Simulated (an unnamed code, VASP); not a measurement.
**Se: VASP beside the unnamed code**

Contents of INCAR:

```
ALGO = Normal ; EDIFF = 1E-6
ENCUT = 520 ; ISIF = 2
ISMEAR = -1 ; LASPH = True
LCHARG = False ; LREAL = False
LWAVE = False ; NBANDS = 16
NELM = 60 ; PREC = Accurate
SIGMA = 0.03
```

Contents of KPOINTS:

```
k-points
0
Gamma
  8 8 6
```

POSCAR

```
Se
1.0
    4.3551696776      0.0000000000      0.0000000000
   -2.1775848388      3.7716875786      0.0000000000
    0.0000000000      0.0000000000      4.8999555000
Se
3
Direct
    0.2170000000      0.0000000000      0.1666666667
    0.0000000000      0.2170000000      0.8333333333
    0.7830000000      0.7830000000      0.5000000000
```

Input for the unnamed code:

```yaml
crystal:
  lattice:
    - [4.3551696776, 0.0, 0.0]
    - [-2.1775848388, 3.7716875786, 0.0]
    - [0.0, 0.0, 4.8999555]
  atoms:
    - { symbol: Se, position: [0.217, 0.0, 0.1666666667] }
    - { symbol: Se, position: [0.0, 0.217, 0.8333333333] }
    - { symbol: Se, position: [0.783, 0.783, 0.5] }
kpoints:
  mp_grid: { grid: [8, 8, 6] }
  band_path:
    path:
      - [0.0, 0.0, 0.0]
      - [0.5, 0.0, 0.0]
      - [0.3333333333, 0.3333333333, 0.0]
      - [0.0, 0.0, 0.0]
      - [0.0, 0.0, 0.5]
      - [0.5, 0.0, 0.5]
      - [0.3333333333, 0.3333333333, 0.5]
      - [0.0, 0.0, 0.5]
      - [0.5, 0.0, 0.5]
    npoints: 5
scf:
  occupations: { method: fermi_dirac, width: 0.03 }
hamiltonian:
  xc: lda
  pseudopotentials: { kind: all_electron, lapw: { basis_error: 0.0005 } }
output:
  forces: true
  stress: true
  eigenvalues: true
```

Change from the starting cell: zz strain of -1 %.

Alike in both runs: task single point; functional LDA; k mesh 8 × 8 × 6; occupations fermi-dirac, width 0.03 eV; no spin polarisation.

|  | VASP | unnamed code |
| --- | --- | --- |
| version | VASP 6.6.1 | unnamed code |
| potentials or method | VASP PAW LDA potentials, release 64 (Se), cutoff 520 eV | all-electron LAPW, scalar-relativistic |

The unnamed code gave:

* gap on the k mesh at the Fermi level (eV): 1.11
* pressure (GPa): 2.3
* traceless stress, the component that is largest in VASP (GPa): 1.97
* rms of the force components (eV/Å): 0.614

Question: Estimate VASP's values.

Answer: gap on the k mesh at the Fermi level (eV): 1.09; pressure (GPa): 2.6; traceless stress, the component that is largest in VASP (GPa): 2.10; rms of the force components (eV/Å): 0.653.

LDA's correlation is that of Perdew and Zunger in VASP and of Perdew and Wang (1992) in the unnamed code. Atom by atom the forces differ by 0.039 eV/Å (rms over components). The unnamed code ran all-electron here, and VASP with PAW potentials.

Cost of the runs:

|  | VASP | unnamed code |
| --- | --- | --- |
| wall time | not given | 74 s |
| run on | 1 core | 1 thread |
| processor | Intel Xeon 8259CL | Intel Xeon Platinum 8488C (Sapphire Rapids) |
| launch command | `mpirun -np 1 vasp_std > vasp.out` | `dft run input.yaml --threads 1 --pin off --max-ram 6144MiB --backend cpu --events-out ev --progress --plain --runs-dir out` |

Each run was timed once on a shared host, so it is rough. A time includes anything else that the run computed. The unnamed code was a development build.
